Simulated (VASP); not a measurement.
# Nb2PdSe5 (Immm) in VASP: further runs

The runs below take Nb2PdSe5 through single point, with PBE.

All numbers are computed with VASP 6.6.1; they aren't measurements. Logs are shortened: lines on timing, memory, paths and dates and some standing lists are left out, and cuts for length are marked.

## (1) The cell of the first run

It takes space group Immm (No. 71, orthorhombic). Conventional cell: a = 5.305 Å, b = 6.307 Å, c = 10.645 Å, α = 90.00°, β = 90.00°, γ = 90.00°. Within 3.4 Å of Nb (site symmetry mmm) lie 6 Se at 2.57 to 2.65 Å and 2 Nb at 3.15 Å. Within 3.4 Å of Nb (site symmetry mmm) lie 4 Se at 2.56 Å and 2 Pd at 2.65 Å and 2 Nb at 3.15 Å. Within 3.5 Å of Pd (site symmetry mmm) lie 2 Nb at 2.65 Å and 2 Se at 3.15 Å. Se (site symmetry m) has 2 Nb at 2.56 to 2.57 Å and 4 Se at 2.95 to 3.18 Å within 3.4 Å. Within 3.5 Å of Se (site symmetry mmm) lie 2 Nb at 2.65 Å and 2 Pd at 3.15 Å.

The cell was generated, and may not be a known phase.

## (2) Single point, PBE

The input, INCAR:

```
SYSTEM = Nb2PdSe5
PREC = Accurate
ENCUT = 520
EDIFF = 1E-6
ISMEAR = 0
SIGMA = 0.15
LREAL = .FALSE.
LASPH = .TRUE.
NELM = 60
ALGO = Normal
ISIF = 2
LWAVE = .FALSE.
LCHARG = .FALSE.
GGA = PE
NBANDS = 43
```

The input, KPOINTS:

```
Automatic mesh
0
G
  3 3 3
  0 0 0
```

The input, POSCAR:

```
Nb2PdSe5
1.0
   -2.6526612386      3.1536408024      5.3224999174
    2.6526612386     -3.1536408024      5.3224999174
    2.6526612386      3.1536408024     -5.3224999174
Nb Pd Se
2 1 5
Direct
    0.0000000000      0.0000000000      0.0000000000
    0.5000000000      0.0000000000      0.5000000000
    0.5000000000      0.5000000000      0.0000000000
    0.5578944545      0.8100720625      0.7478223919
   -0.0622496706      0.1899279375      0.7478223919
    0.4421055455      0.1899279375      0.2521776081
    1.0622496706      0.8100720625      0.2521776081
    0.0000000000      0.5000000000      0.5000000000
```

Potentials or basis: VASP PAW PBE potentials, release 64 (Nb_sv, Pd, Se).

Command:

```
$ cat potpaw_PBE.64/Nb_sv/POTCAR potpaw_PBE.64/Pd/POTCAR potpaw_PBE.64/Se/POTCAR > POTCAR
$ mpirun -np 1 vasp_std > vasp.out
```

OUTCAR:

```text
SYSTEM = Nb2PdSe5
   PREC = Accurate
   ENCUT = 520
   EDIFF = 1E-6
   ISMEAR = 0
   LREAL = .FALSE.
   LASPH = .TRUE.
   NELM = 60
   ISIF = 2
   GGA = PE

 ion  position               nearest neighbor table
   1  0.000  0.000  0.000-   4 2.57   6 2.57   5 2.57   7 2.57   8 2.65   8 2.65
   2  0.500  0.000  0.500-   4 2.56   6 2.56   5 2.56   7 2.56   3 2.65   3 2.65
   3  0.500  0.500  0.000-   2 2.65   2 2.65
   4  0.558  0.810  0.748-   2 2.56   1 2.57
   5  0.938  0.190  0.748-   2 2.56   1 2.57
   6  0.442  0.190  0.252-   2 2.56   1 2.57
   7  0.062  0.810  0.252-   2 2.56   1 2.57
   8  0.000  0.500  0.500-   1 2.65   1 2.65

  LATTYP: Found a body centered orthorhombic cell.
 ALAT       =     5.3053224772
 B/A-ratio  =     1.1888592318
 C/A-ratio  =     2.0064755499

  Lattice vectors:

 A1 = (  -2.6526612386,   3.1536408024,   5.3224999174)
 A2 = (   2.6526612386,  -3.1536408024,   5.3224999174)
 A3 = (   2.6526612386,   3.1536408024,  -5.3224999174)

Analysis of symmetry for initial positions (statically):
=====================================================================
 Subroutine PRICEL returns:
 Original cell was already a primitive cell.

 Routine SETGRP: Setting up the symmetry group for a
 body centered orthorhombic supercell.

 Subroutine GETGRP returns: Found  8 space group operations
 (whereof  8 operations were pure point group operations)
 out of a pool of  8 trial point group operations.

The static configuration has the point symmetry D_2h.

Analysis of symmetry for dynamics (positions and initial velocities):
=====================================================================
 Subroutine PRICEL returns:
 Original cell was already a primitive cell.

 Routine SETGRP: Setting up the symmetry group for a
 body centered orthorhombic supercell.

 Subroutine GETGRP returns: Found  8 space group operations
 (whereof  8 operations were pure point group operations)
 out of a pool of  8 trial point group operations.

The dynamic configuration has the point symmetry D_2h.

 Subroutine INISYM returns: Found  8 space group operations
 (whereof  8 operations are pure point group operations),
 and found     1 'primitive' translations

[... 90 lines left out ...]
   LREAL  =      F    real-space projection
   EDIFFG = 0.1E-04   stopping-criterion for IOM
   NSW    =      0    number of steps for IOM
   IBRION =     -1    ionic relax: 0-MD 1-quasi-New 2-CG
   NFREE  =      0    steps in history (QN), initial steepest desc. (CG)
   ISIF   =      2    stress and relaxation
   ISYM   =      2    0-nonsym 1-usesym 2-fastsym
   POTIM  = 0.5000    time-step for ionic-motion
   TEBEG  =    0.0;   TEEND  =   0.0 temperature during run
   PSTRESS=    0.0 pullay stress
   NELECT =      66.0000    total number of electrons
   NUPDOWN=      -1.0000    fix difference up-down
   EMIN   =  10.00;   EMAX   =-10.00  energy-range for DOS
   EFERMI =   0.00;   METHOD = LEGACY
   ISMEAR =     0;   SIGMA  =   0.15  broadening in eV -4-tet -1-fermi 0-gaus
   EFERMI_NEDOS =   21; number of points for ismear=-14 and -15
   IALGO  =     38    algorithm
   IMIX   =      4    mixing-type and parameters
     AMIX     =   0.40;   BMIX     =  1.00
     AMIX_MAG =   1.60;   BMIX_MAG =  1.00
  volume/ion in A,a.u.               =      22.26       150.24
  Fermi-wavevector in a.u.,A,eV,Ry     =   1.175889  2.222108 18.812972  1.382714
  Thomas-Fermi vector in A             =   2.312262
   LORBIT       =      0    0 simple, 1 ext, 2 COOP (PROOUT), +10 PAW based schemes
   GGA     = PE    functional components
   LHFCALC =     F    Hartree Fock is set to
   AEXX    =    0.0000 exact exchange contribution
   IVDW    =     0    specifies the selected vdW correction
   LEPSILON=     F    determine dielectric tensor
   LRPA    =     F    only Hartree local field effects (RPA)
 non-spin polarized calculation
 Gauss-broadening in eV      SIGMA  =   0.15
  energy-cutoff  :      520.00
  volume of cell :      178.10
 maximum number of plane-waves:      4809
 NGX is ok and might be reduce to    50

 number of electron      65.9999998 magnetization

 Free energy of the ion-electron system (eV)
  ---------------------------------------------------
  ext. energy  EPLUGINS =         0.00000000
  ---------------------------------------------------
  free energy    TOTEN  =       -44.71631754 eV

  energy without entropy =      -44.66775064  energy(sigma->0) =      -44.69203409

 E-fermi :   5.5510     XC(G=0): -10.3114

 val. band max:        5.5276985795   @ k =  -0.3333   0.3333   0.0000
 cond. band min:       5.6120439325   @ k =  -0.3333  -0.3333   0.3333
 fundamental gap:      0.0843453529
 Fermi energy:         5.5510388710

 k-point     1 :       0.0000    0.0000    0.0000
  band No.  band energies     occupation
      1     -49.9925      2.00000
      2     -49.6910      2.00000
      3     -26.1783      2.00000
      4     -26.1691      2.00000
      5     -26.0075      2.00000
      6     -25.7795      2.00000
[... 357 lines left out ...]
     42       9.5743      0.00000
     43       9.8530      0.00000

------------------------ aborting loop because EDIFF is reached ----------------------------------------

  FORCE on cell =-STRESS in cart. coord.  units (eV):
  Direction    XX          YY          ZZ          XY          YZ          ZX
  --------------------------------------------------------------------------------------
  -------------------------------------------------------------------------------------
  Total        0.0578214     -0.2177523      0.6927287      0.0000000      0.0000000      0.0000000
  in kB        0.5201508     -1.9588613      6.2316650      0.0000000      0.0000000      0.0000000
  external PRESSURE =       1.5976515 kB  Pullay stress =       0.0000000 kB

 VOLUME and BASIS-vectors are now :
 -----------------------------------------------------------------------------
  energy-cutoff  :      520.00
  volume of cell :      178.10
      direct lattice vectors                 reciprocal lattice vectors
    -2.652661239  3.153640802  5.322499917     0.000000000  0.158546909  0.093940819
     2.652661239 -3.153640802  5.322499917     0.188489956  0.000000000  0.093940819
     2.652661239  3.153640802 -5.322499917     0.188489956  0.158546909  0.000000000

 POSITION                                       TOTAL-FORCE (eV/Angst)
 -----------------------------------------------------------------------------------
      0.00000      0.00000      0.00000         0.000000      0.000000     -0.000000
      0.00000      3.15364      0.00000         0.000000     -0.000000     -0.000000
      0.00000      0.00000      5.32250         0.000000      0.000000     -0.000000
      2.65266      1.56309      3.30072         0.000000     -0.027708      0.019128
      0.00000      4.71673      2.02178        -0.000000     -0.027708     -0.019128
      0.00000      1.59056      2.02178        -0.000000      0.027708     -0.019128
      2.65266     -1.56309      3.30072         0.000000      0.027708      0.019128
      2.65266      0.00000      0.00000         0.000000     -0.000000     -0.000000
 -----------------------------------------------------------------------------------
    total drift:                               -0.000000      0.000000      0.000000

  FREE ENERGIE OF THE ION-ELECTRON SYSTEM (eV)
  ---------------------------------------------------
  free  energy   TOTEN  =       -44.7163175399 eV

  energy  without entropy=      -44.6677506399  energy(sigma->0) =      -44.69203409
```

OSZICAR:

```text
N       E                     dE             d eps       ncg     rms          rms(c)
DAV:   1     0.552123157716E+03    0.55212E+03   -0.31531E+04   688   0.142E+03
DAV:   2     0.311236418401E+01   -0.54901E+03   -0.52977E+03   896   0.425E+02
DAV:   3    -0.431650663911E+02   -0.46277E+02   -0.44758E+02  1024   0.106E+02
DAV:   4    -0.467991158003E+02   -0.36340E+01   -0.36047E+01  1240   0.288E+01
DAV:   5    -0.468692518804E+02   -0.70136E-01   -0.70041E-01  1024   0.311E+00    0.127E+01
DAV:   6    -0.458282305148E+02    0.10410E+01   -0.15471E+01  1176   0.187E+01    0.788E+00
DAV:   7    -0.448147304114E+02    0.10135E+01   -0.45308E+00  1168   0.115E+01    0.448E+00
DAV:   8    -0.447867855206E+02    0.27945E-01   -0.83143E-01  1000   0.616E+00    0.217E+00
DAV:   9    -0.447158881023E+02    0.70897E-01   -0.42497E-01  1045   0.364E+00    0.894E-01
DAV:  10    -0.447158123005E+02    0.75802E-04   -0.32316E-02  1016   0.883E-01    0.484E-01
DAV:  11    -0.447162691417E+02   -0.45684E-03   -0.57232E-03   928   0.454E-01    0.180E-01
DAV:  12    -0.447163824680E+02   -0.11333E-03   -0.14285E-03  1136   0.278E-01    0.910E-02
DAV:  13    -0.447163137939E+02    0.68674E-04   -0.42428E-04   938   0.163E-01    0.249E-02
DAV:  14    -0.447163167388E+02   -0.29449E-05   -0.59584E-05   898   0.435E-02    0.117E-02
DAV:  15    -0.447163175399E+02   -0.80106E-06   -0.90061E-06   852   0.197E-02
   1 F= -.44716318E+02 E0= -.44692034E+02  d E =-.485669E-01
```

stdout:

```text
POSCAR found type information on POSCAR NbPdSe
 POSCAR found :  3 types and       8 ions
 scaLAPACK will be used
 LDA part: xc-table for (Slater+PW92), standard interpolation
 POSCAR, INCAR and KPOINTS ok, starting setup
 FFT: planning ... GRIDC
 FFT: planning ... GRID_SOFT
 FFT: planning ... GRID
 WAVECAR not read
 entering main loop
```

It took 3.7 min on 1 thread of Intel Xeon 8259CL, shared host; peak memory 0.37 GiB.

Results:

```yaml
Free_energy: -44.7163 eV
Pressure: 0.2 GPa
Largest_force: 0.034 eV/Å
Band_gap_on_the_k_mesh: zero (bands 33 and 34 overlap by 0.31 eV)
```

Forces in eV/Å, atoms in the order of the input:
```
Nb   0.000  0.000  0.000
Nb   0.000  0.000  0.000
Pd   0.000  0.000  0.000
Se   0.000 -0.028  0.019
Se   0.000 -0.028 -0.019
Se   0.000  0.028 -0.019
Se   0.000  0.028  0.019
Se   0.000  0.000  0.000
```

Caveat: the k points lie up to 0.44 Å⁻¹ apart.

[end of part 1 of 2]

The gap in the log of VASP goes by the Fermi energy; the results here count the filled bands.